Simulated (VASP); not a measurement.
Wanted: the native input for a VASP 6.6.1 run.

| Property | Result |
| --- | --- |
| Task | G0W0 quasiparticle levels |
| Functional | LDA |
| Potentials or basis | VASP PAW LDA potentials, release 64 (Si_GW, Ge_d_GW) |
| Cutoff | 500 eV |
| k mesh | 2 × 2 × 2 |
| Occupations | gaussian, width 0.01 eV |
| Spin | no spin polarisation |
| Dipole correction | no |
| GW scheme | G0W0 |
| GW iterations | 1 |
| Cutoff of the response function | 60 |
| Frequency points | 48 |
| Empty bands | 49 |
| Further INCAR settings | ALGO = EVGW0; EDIFF = 1e-08; NBANDS = 67 |

Crystal: SiGe.

```
Si Ge
1.0
     3.92528    0.00000    0.00000
     0.00000    3.93059    0.00000
     0.00000    0.00000    5.53686
Si Ge
2 2
Cartesian
  2.9440 0.0000 4.8724
  0.9813 0.0000 0.6645
  0.9813 1.9653 2.0452
  2.9440 1.9653 3.4916
```

The input as run:

POSCAR

```
SiGe
1.0
    3.9252813520      0.0000000000      0.0000000000
    0.0000000000      3.9305886215      0.0000000000
    0.0000000000      0.0000000000      5.5368564576
Si Ge
2 2
Direct
    0.7500000000      0.0000000000      0.8799877308
    0.2500000000      0.0000000000      0.1200122692
    0.2500000000      0.5000000000      0.3693836835
    0.7500000000      0.5000000000      0.6306163165
```

INCAR.step1

```
SYSTEM = SiGe
ALGO     = Normal         ! electronic algorithm
EDIFF    = 1E-8           ! SCF threshold, eV
ENCUT    = 500            ! plane-wave cutoff, eV
GGA      = CA             ! functional
ISMEAR   = 0              ! smearing method
LASPH    = .TRUE.         ! aspherical terms in the spheres
LCHARG   = .FALSE.        ! write CHGCAR
LREAL    = .FALSE.        ! projectors in reciprocal space
LWAVE    = .TRUE.         ! write WAVECAR
NELM     = 100            ! most SCF steps
PREC     = Accurate       ! precision mode
SIGMA    = 0.01           ! smearing width, eV
```

INCAR.step2

```
SYSTEM = SiGe
ALGO     = Exact          ! electronic algorithm
EDIFF    = 1E-8           ! SCF threshold, eV
ENCUT    = 500            ! plane-wave cutoff, eV
GGA      = CA             ! functional
ISMEAR   = 0              ! smearing method
ISTART   = 1            
LASPH    = .TRUE.         ! aspherical terms in the spheres
LCHARG   = .FALSE.        ! write CHGCAR
LOPTICS  = .TRUE.         ! frequency-dependent dielectric function
LREAL    = .FALSE.        ! projectors in reciprocal space
LWAVE    = .TRUE.         ! write WAVECAR
NBANDS   = 67             ! bands
NELM     = 1              ! most SCF steps
PREC     = Accurate       ! precision mode
SIGMA    = 0.01           ! smearing width, eV
```

INCAR.step3

```
SYSTEM = SiGe
ALGO     = EVGW0          ! electronic algorithm
EDIFF    = 1E-8           ! SCF threshold, eV
ENCUT    = 500            ! plane-wave cutoff, eV
ENCUTGW  = 60.0           ! cutoff of the response function
GGA      = CA             ! functional
ISMEAR   = 0              ! smearing method
ISTART   = 1            
LASPH    = .TRUE.         ! aspherical terms in the spheres
LCHARG   = .FALSE.        ! write CHGCAR
LREAL    = .FALSE.        ! projectors in reciprocal space
LWAVE    = .FALSE.        ! write WAVECAR
NBANDS   = 67             ! bands
NBANDSGW = 26           
NELMGW   = 1            
NOMEGA   = 48             ! frequency points
PREC     = Accurate       ! precision mode
PRECFOCK = Fast         
SIGMA    = 0.01           ! smearing width, eV
```

KPOINTS

```
k-points
0
G
  2 2 2
  0 0 0
```

Potentials or basis: VASP PAW LDA potentials, release 64 (Si_GW, Ge_d_GW).

Run with:

```sh
$ cat potpaw_LDA.64/Si_GW/POTCAR potpaw_LDA.64/Ge_d_GW/POTCAR > POTCAR
$ cp INCAR.step1 INCAR
$ mpirun -np 1 vasp_std > vasp.out
$ cp INCAR.step2 INCAR
$ mpirun -np 1 vasp_std > vasp.out
$ cp INCAR.step3 INCAR
$ mpirun -np 1 vasp_std > vasp.out
```

It gave:

```
Band gap on the k mesh, mean-field level : 0.21 eV, indirect (least direct gap 0.40 eV)
Quasiparticle gap                        : 0.53 eV
Least direct quasiparticle gap           : 0.74 eV
```

Caveat: the k points lie up to 0.80 Å⁻¹ apart; bands, screening cutoff and mesh are small and nothing is extrapolated, so the quasiparticle values aren't converged.

It took 4.3 min on 1 thread of Intel(R) Xeon(R) 6975P-C (Granite Rapids) (shared host), peak memory 1.1 GiB.
